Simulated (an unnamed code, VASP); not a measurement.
## One calculation of KNi, two programs

```
CELL_PARAMETERS angstrom
1.66663 -2.47140 0.00000
1.66663 2.47140 0.00000
0.00000 0.00000 4.75988
ATOMIC_POSITIONS crystal
K 0.50000 0.50000 0.50000
Ni 0.00000 0.00000 0.00000
```

Change from the starting cell: volume scaled by 0.94.

Alike in both runs: task single point; functional PBE; k mesh 9 × 9 × 6; occupations fermi-dirac, width 0.05 eV; collinear spin.

```csv
,VASP,unnamed code
version,VASP 6.6.1,unnamed code
potentials or method,"VASP PAW PBE potentials, release 64 (K_sv, Ni), cutoff 520 eV","all-electron LAPW, scalar-relativistic"
```

The unnamed code gave:

- gap on the k mesh at the Fermi level (eV): none
- pressure (GPa): 3.7
- traceless stress, the component that is largest in VASP (GPa): 4.66
- net moment per atom (μB): 0.03
- size of the moment on the site where the two differ most (μB): 0.07

Q: Estimate VASP's values.

A: gap on the k mesh at the Fermi level (eV): none; pressure (GPa): 3.9; traceless stress, the component that is largest in VASP (GPa): 4.53; net moment per atom (μB): 0.02; size of the moment on the site where the two differ most (μB): 0.04.

Site moments also hang on the region over which each program counts them. A gap of «none» marks a metal or a gap that the smearing closes. The unnamed code ran all-electron here, and VASP with PAW potentials.

Time and hardware:

- unnamed code: 30 s of wall time on 2 threads of an Arm Neoverse V1, started by `dft run input.yaml --threads 2 --pin off --max-ram 6144MiB --backend cpu --events-out ev --progress --plain --runs-dir out`.

Each run was timed once on a shared host, so it is rough. A time includes anything else that the run computed. The unnamed code was a development build.
